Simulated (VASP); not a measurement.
FeO:

```xyz
2
Lattice="-1.6021 1.6021 2.0834 1.6021 -1.6021 2.0834 1.6021 1.6021 -2.0834" Properties=species:S:1:pos:R:3 pbc="T T T"
Fe    0.0000    0.0000    0.0000
O     0.0000    0.0000    2.0834
```

Base run:

```yaml
Program: VASP 6.6.1
Functional: PBEsol
Potentials_or_basis: VASP PAW PBE potentials, release 64 (Fe_sv, O)
Cutoff: 700 eV
k_mesh: 10 × 10 × 10
Occupations: fermi-dirac, width 0.05 eV
Spin: collinear spin, ferromagnetic start
Starting_moments: "[1.5, 0.0] μB"
Fixed_moment: 1.5 μB
```

Its results: pressure -35.4 GPa; site moments Fe +1.44; O -0.01 μB.

Question: The run is repeated on the same cell with these changes: functional from PBEsol to PBE. What comes out?

Answer: Pressure -27.2 GPa; site moments Fe +1.43; O -0.02 μB.

PBE binds less tightly than PBEsol, so the same cell stands under more pressure.

Caveats: the total moment is fixed, so each spin has its own Fermi level and the state may be an excited one; a cell with one magnetic atom can't hold antiferromagnetic order, which such compounds often take; the cell stands under tension (at least some runs); the PAW data sets were made with another functional, which shifts forces and pressure a little (at least some runs); the stress differs along the axes, from -35 to -23 GPa (at least some runs).

Wall-clock times with 2 atoms in the input: PBEsol single point, 99 s; PBE single point, 4.8 min. They ran on one MPI rank of Intel Xeon Platinum 8488C (Sapphire Rapids). Launch command: `mpirun -np 1 vasp_std > vasp.out`. The times give a sense of scale, and aren't a controlled comparison. The hosts were shared, so the times are rough.
